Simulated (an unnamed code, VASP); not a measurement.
One calculation of CuRu4, two programs

```
Cu Ru
1.0
     3.28319    0.00000    0.00000
    -1.64159    2.84332    0.00000
     0.00000    0.00000    7.99273
Cu Ru
1 4
Direct
  0.00000 0.00000 0.00000
  0.33333 0.66667 0.50000
  0.66667 0.33333 0.50000
  0.00000 0.00000 0.37728
  0.00000 0.00000 0.62272
```

Alike in both runs: task relaxation of cell and atoms; functional PBE; k mesh 6 × 6 × 2; occupations gaussian, width 0.1 eV; no spin polarisation.

```csv
,VASP,unnamed code
version,VASP 6.6.1,unnamed code
potentials or method,"VASP PAW PBE potentials, release 64 (Cu, Ru_pv), cutoff 600 eV","scalar-relativistic, plane waves, PAW"
valence electrons in the cell,67,83
```

```csv
,VASP,unnamed code,unnamed code less VASP
"gap on the k mesh at the Fermi level, each at its own relaxed structure (eV)",none,none,-
relaxed volume (Å³/atom),21.36,21.40,+0.039
relaxed cell length with the largest relative difference (Å),4.075,4.081,+0.0062
```

A gap of «none» marks a metal or a gap that the smearing closes. VASP's potentials hold 67 valence electrons a cell and the unnamed code's 83, so a difference there can come from the potentials and not from the codes.

The k mesh is coarse, so the values compare programs but aren't converged. Noted on VASP's run: the volume moved by over 15 %.

Run times:

- unnamed code: 63 s of wall time on 1 thread of an Arm Neoverse V1, started by `dft run input.yaml --threads 1 --pin off --max-ram 2560MiB --backend cpu --events-out ev --progress --plain --runs-dir out`.

Each run was timed once on a shared host, so it is rough. The unnamed code's time covers its whole relaxation, of 13 steps. The unnamed code was a development build. These times show the scale of the cost.
